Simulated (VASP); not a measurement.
# B15N16 (a cell with a defect) in VASP: a series of runs, part 2 of 2

VASP 6.6.1. The steps go on from the part before.

## 3. Single point, PBE, collinear spin

Input file INCAR:

```
SYSTEM = B15N16
  PREC = Accurate
  ENCUT = 520
  EDIFF = 1E-6
  ISMEAR = -1
  SIGMA = 0.01
  LREAL = Auto
  LASPH = .True.
  NELM = 200
  ALGO = Normal
  ISIF = 2
  LWAVE = .False.
  LCHARG = .True.
  ISPIN = 2
  MAGMOM = 0 0 0 0 0 0 0 0 0 0 0 0 0 0 0 0.12 0.03 0.01 0.01 0.03 0.17 0.03 0.01 0.01 0.03 0.06 0.01 0.01 0.01 0.01 0.17
  LORBIT = 11
  NUPDOWN = 1.0
  GGA = PE
  LELF = .True.
  LVHAR = .True.
  NBANDS = 88
  NELECT = 127.0
  GGA_COMPAT = .False.
```

Input file KPOINTS:

```
Automatic mesh
0
Gamma
  1 1 1
  0 0 0
```

Input file POSCAR:

```
B15N16
1.0
   -3.6241103800      3.6241103800     -3.6241103800
    3.6241103800      3.6241103800      3.6241103800
    3.6241103800     -3.6241103800     -3.6241103800
B N
15 16
Direct
   -0.0031799528     -0.0042273823      0.0018983969
    0.0087007560      0.2508073443      0.7503725645
    0.0068863797      0.5040748786      0.5000761042
    0.0015617626      0.7574039453      0.2497974413
    0.2518627758      0.0076616044      0.7503744960
    0.2500903408      0.4993255752      0.2569598887
    0.2509809042      0.7499154868      0.0000874697
    0.5051376222      0.0058770285      0.5000966610
    0.5003765917      0.2490346334      0.2569769964
    0.4950670128      0.4940133749     -0.0016623390
    0.4932498772      0.7424856635      0.7432378481
    0.7584262652      0.0004935004      0.2497771605
    0.7509761609      0.2499500305      0.0001131312
    0.7435260567      0.4921625759      0.7432179811
    0.7509769887      0.7499461151      0.5001183215
   -0.0217522348     -0.0227893169      0.2246696195
   -0.0006622315      0.2492713812      0.0029011258
    0.0054188471      0.5015760585      0.7510876366
   -0.0002628231      0.7547690918      0.5001048009
    0.2503251570     -0.0016971061      0.0029034712
    0.2536919143      0.2526544183      0.7755842690
    0.2482669968      0.5226957243      0.5001210807
    0.2516260280      0.7533960652      0.2491215513
    0.5026194870      0.0043730732      0.7510902579
    0.5237099042      0.2472283971      0.5001157001
    0.5022295982      0.5011887911      0.2561801112
    0.4965428233      0.7464866454     -0.0026845209
    0.7558185907     -0.0013085970      0.5001099056
    0.7544383899      0.2505932228      0.2491236208
    0.7475223478      0.4954937382     -0.0026992831
    0.7461422850      0.7450983046      0.7440199710
```

Potentials or basis: VASP PAW PBE potentials, release 64 (B, N).

On the command line:

```sh
cat potpaw_PBE.64/B/POTCAR potpaw_PBE.64/N/POTCAR > POTCAR
mpirun -np 1 vasp_gam > vasp.out
```

OUTCAR:

```text
SYSTEM = B15N16
   PREC = Accurate
   ENCUT = 520
   EDIFF = 1E-6
   ISMEAR = -1
   LREAL = Auto
   LASPH = .True.
   NELM = 200
   ISIF = 2
   ISPIN = 2
   LORBIT = 11
   NUPDOWN = 1.0
   GGA = PE
   NELECT = 127.0

 ion  position               nearest neighbor table
   1  0.997  0.996  0.002-  16 1.48  17 1.58  20 1.58  31 1.59
   2  0.009  0.251  0.750-  21 1.49  18 1.58  28 1.58  17 1.61
   3  0.007  0.504  0.500-  22 1.48  29 1.58  18 1.58  19 1.59
   4  0.002  0.757  0.250-  16 1.49  23 1.58  19 1.58  30 1.61
   5  0.252  0.008  0.750-  21 1.49  24 1.58  19 1.58  20 1.61
   6  0.250  0.499  0.257-  22 1.49  17 1.58  26 1.58  23 1.61
   7  0.251  0.750  0.000-  27 1.55  18 1.55  23 1.55  20 1.55
   8  0.505  0.006  0.500-  25 1.48  23 1.58  24 1.58  28 1.59
[... 449 lines left out ...]
      1.83443     -1.77889     -3.60445        -0.011550     -0.008755     -0.008434
      1.83451      1.78472     -0.02799        -0.013557      0.009207      0.008647
[... 23 lines left out ...]
      2.70095      0.89050     -4.52771         0.006749      0.006954      0.000578
      2.69263      2.70801     -2.70019         0.004333     -0.001877     -0.005986
 -----------------------------------------------------------------------------------
    total drift:                                0.000968      0.002354      0.003348

  FREE ENERGIE OF THE ION-ELECTRON SYSTEM (eV)
  ---------------------------------------------------
  free  energy   TOTEN  =      -246.5251301788 eV

  energy  without entropy=     -246.5241977238  energy(sigma->0) =     -246.52466395

 total charge

# of ion       s       p       d       tot
------------------------------------------
    1        0.686   1.400   0.000   2.086
    2        0.683   1.387   0.000   2.070
    3        0.686   1.400   0.000   2.086
    4        0.683   1.387   0.000   2.070
    5        0.683   1.387   0.000   2.070
    6        0.683   1.387   0.000   2.070
[... 23 lines left out ...]
   30        1.209   2.773   0.000   3.983
   31        1.207   2.791   0.000   3.997
--------------------------------------------------
tot         29.670  65.516   0.000  95.186

 magnetization (x)

# of ion       s       p       d       tot
------------------------------------------
    1       -0.001  -0.004   0.000  -0.005
    2       -0.001  -0.003   0.000  -0.004
    3       -0.001  -0.004   0.000  -0.005
    4       -0.001  -0.003   0.000  -0.004
    5       -0.001  -0.003   0.000  -0.004
    6       -0.001  -0.003   0.000  -0.004
[... 23 lines left out ...]
   30        0.001   0.030   0.000   0.031
   31        0.001   0.004   0.000   0.006
--------------------------------------------------
tot          0.020   0.745   0.000   0.765
```

Wall time 81 s (1 thread of AMD EPYC 9R45 (Zen 5), shared host); peak memory 0.35 GiB.

What came out:

```yaml
Free_energy: -246.5251 eV
Largest_force: 0.024 eV/Å
Net_moment: 1.00 μB per cell
Site_moments: B -0.01, -0.00, +0.00 (each value once); N +0.14, +0.03, +0.01 (each value once) μB
Valence_electrons_inside_the_program's_atomic_spheres: B 2.09, 2.07, 2.10, 2.11 (each value once); N 4.03, 3.98, 4.00 (each value once)
```

Forces on the atoms (eV/Å):
```
B   -0.008  0.021  0.009
B    0.009 -0.006  0.011
B    0.010 -0.018  0.005
B   -0.008 -0.009 -0.017
B   -0.012 -0.009 -0.008
B   -0.014  0.009  0.009
B    0.004  0.000  0.002
B   -0.007 -0.020 -0.008
B   -0.008  0.011  0.016
B    0.009  0.018 -0.006
B    0.011  0.006 -0.014
B    0.018 -0.007  0.007
B   -0.001 -0.001  0.001
B    0.018  0.009 -0.008
B   -0.002  0.001  0.001
N    0.006  0.007 -0.007
N   -0.005  0.007  0.000
N   -0.002 -0.007  0.008
N   -0.005  0.000 -0.004
N   -0.001  0.005  0.006
N   -0.009  0.007  0.008
N   -0.011 -0.006 -0.007
N   -0.002 -0.006 -0.008
N   -0.007 -0.005  0.000
N    0.005 -0.007  0.007
N   -0.004 -0.004  0.003
N   -0.004  0.008 -0.006
N    0.004  0.001  0.007
N    0.006 -0.008  0.000
N    0.007  0.007  0.001
N    0.004 -0.002 -0.006
```

Caveat: the k points lie up to 1.23 Å⁻¹ apart; the cell carries a net charge on a neutralising background, which shifts energy and pressure; the total moment is fixed, so each spin has its own Fermi level.
